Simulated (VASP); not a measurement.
## ZnO: single point with LDA

ZnO, a slab with vacuum:

```
Zn O
1.0
     3.20100    0.00000    0.00000
    -1.60050    2.77215    0.00000
     0.00000    0.00000   28.00000
Zn O
1 1
Direct
  0.33333 0.66667 0.51786
  0.66667 0.33333 0.48214
```

```yaml
Program: VASP 6.6.1
Task: single point
Functional: LDA
Potentials_or_basis: VASP PAW LDA potentials, release 64 (Zn, O)
Cutoff: 520 eV
k_mesh: 12 × 12 × 1
Occupations: gaussian, width 0.02 eV
Spin: no spin polarisation
Dipole_correction: yes
Further_INCAR_settings: ALGO = Normal; EDIFF = 1e-06; NBANDS = 16; NELMDL = -8
```

The largest force is 4.430 eV/Å. The band gap on the k mesh is 0.26 eV.

Forces in eV/Å, atoms in the order of the input:
```
Zn   0.000  0.000 -4.430
O    0.000  0.000  4.430
```

Levels at points of the mesh, in eV from the valence-band top:
| k point | band 5 | band 6 | band 7 | band 8 | band 9 | band 10 | band 11 | band 12 | band 13 | band 14 |
| --- | --- | --- | --- | --- | --- | --- | --- | --- | --- | --- |
| (0.00, 0.00, 0.00) | -5.40 | -5.40 | -3.59 | 0.00 | 0.00 | 0.26 | 3.36 | 3.92 | 4.81 | 5.82 |
| (0.50, 0.00, 0.00) | -5.34 | -5.21 | -3.40 | -1.47 | -0.72 | 2.35 | 4.30 | 8.07 | 8.21 | 8.75 |

Wall time 98 s on 1 thread of Intel Xeon 8481C (shared host), peak memory 0.3 GiB.

Caveat: semilocal functionals underestimate gaps, and a narrow one can read as zero.
